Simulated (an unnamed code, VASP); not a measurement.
# CaSe in VASP and in the unnamed code

```xyz
2
Lattice="0.0000 3.1206 2.6525 3.1206 0.0000 2.6525 3.1206 3.1206 0.0000" Properties=species:S:1:pos:R:3 pbc="T T T"
Ca    0.0000    0.0000    0.0000
Se    3.1206    3.1206    2.6525
```

Alike in both runs: task single point; functional LDA; k mesh 10 × 10 × 10; occupations gaussian, width 0.05 eV; no spin polarisation.

|  | VASP | unnamed code |
| --- | --- | --- |
| version | VASP 6.6.1 | unnamed code |
| potentials or method | VASP PAW LDA potentials, release 64 (Ca_sv, Se) | scalar-relativistic, plane waves, PAW |
| plane-wave cutoff (eV) | 520 | 420 |
| valence electrons in the cell | 16 | 26 |

|  | VASP | unnamed code | unnamed code less VASP |
| --- | --- | --- | --- |
| gap on the k mesh at the Fermi level (eV) | 1.66 | 1.68 | +0.026 |
| least direct gap on the mesh (eV) | 2.34 | 2.34 | +0.002 |
| pressure (GPa) | 0.8 | 0.6 | -0.27 |
| traceless stress, the component that is largest in VASP (GPa) | 13.67 | 13.38 | -0.288 |

LDA's correlation is that of Perdew and Zunger in VASP and of Perdew and Wang (1992) in the unnamed code. VASP's potentials hold 16 valence electrons a cell and the unnamed code's 26, so a difference there can come from the potentials and not from the codes.

How long it took:

- unnamed code: 3.4 s of wall time on 1 thread (processor not recorded), started by `dft run input.yaml --threads 1 --pin off --max-ram 1228MiB --backend cpu --events-out ev --progress --plain --runs-dir out`.

Each time is that of a single run on a shared host, so it is rough. A time includes anything else that the run computed. The unnamed code was a development build.
